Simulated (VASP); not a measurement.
Input of a VASP 6.6.1 run:

File INCAR:

```
SYSTEM = AgCl
ALGO = Normal
EDIFF = 1E-7
ENCUT = 520
GGA = PE
ISIF = 2
ISMEAR = 0
LASPH = .True.
LCHARG = .False.
LREAL = .False.
LWAVE = .False.
NBANDS = 46
NELM = 100
PREC = Accurate
SIGMA = 0.1
```

KPOINTS

```
k-points
0
Gamma
  4 4 2
  0 0 0
```

The input POSCAR:

```
AgCl
1.0
    0.0000000000      0.0000000000      4.6544958210
    5.3070007107      0.0000000000      0.0000000000
    0.0000000000     10.6140014214      0.0000000000
Ag Cl
4 4
Direct
    0.9971637925      0.0000000000      0.2500000000
    0.9971637925      0.0000000000      0.7500000000
    0.0028362075      0.5000000000      0.0000000000
    0.0028362075      0.5000000000      0.5000000000
    0.0000000000      0.0000000000      0.0000000000
    0.0000000000      0.0000000000      0.5000000000
    0.0000000000      0.5000000000      0.2500000000
    0.0000000000      0.5000000000      0.7500000000
```

Potentials or basis: VASP PAW PBE potentials, release 64 (Ag, Cl).

Command:

```sh
$ cat potpaw_PBE.64/Ag/POTCAR potpaw_PBE.64/Cl/POTCAR > POTCAR
$ mpirun -np 1 vasp_std > vasp.out
```

(1) What does it give for the band gap on the k mesh?

(2) What does it give for the pressure?

## Answers

(1) 0.57 eV.

(2) -0.1 GPa.

Caveat: semilocal functionals underestimate gaps, and a narrow one can read as zero.

Run time: the PBE single point behind this (8 atoms in its input) needed 1.7 min of wall time on one MPI rank of Intel Xeon 6975P-C (Granite Rapids). The host was shared, so the time is rough.
